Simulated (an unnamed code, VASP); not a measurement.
**TiAgHg2 in VASP and in the unnamed code**

```xyz
4
Lattice="4.1638 0.0000 0.0000 0.0000 4.1638 0.0000 0.0000 0.0000 4.0735" Properties=species:S:1:pos:R:3 pbc="T T T"
Ti    2.0819    2.0819    0.0000
Ag    0.0000    0.0000    0.0000
Hg    0.0000    2.0819    2.0367
Hg    2.0819    0.0000    2.0367
```

Change from the starting cell: volume scaled by 1.01, crystal datasets.

Alike in both runs: task electric field gradients; functional PBEsol; k mesh 8 × 8 × 8; occupations fermi-dirac, width 0.03 eV; no spin polarisation.

|  | VASP | unnamed code |
| --- | --- | --- |
| version | VASP 6.6.1 | unnamed code |
| potentials or method | VASP PAW PBE potentials, release 64 (Ti_sv, Ag, Hg), cutoff 520 eV | all-electron PAW with datasets made for the crystal, scalar-relativistic |

```tsv
	VASP	unnamed code	unnamed code less VASP
pressure (GPa)	6.6	6.1	-0.57
traceless stress, the component that is largest in VASP (GPa)	-1.26	-1.17	+0.089
size of Vzz on the site where it differs most (V/Å²)	165.9	143.3	-22.66
```

VASP's potentials were made for PBE, not for PBEsol. The unnamed code ran all-electron here, and VASP with PAW potentials.

Neither program's run includes spin-orbit coupling.

Time and hardware:

- unnamed code: 48 s of wall time on 1 thread of an Arm Neoverse V2, started by `dft run input.yaml --threads 1 --pin off --max-ram 4096MiB --backend cpu --events-out ev --progress --plain --runs-dir out`.

Each run was timed once on a shared host, so it is rough. A time includes anything else that the run computed. The unnamed code was a development build.
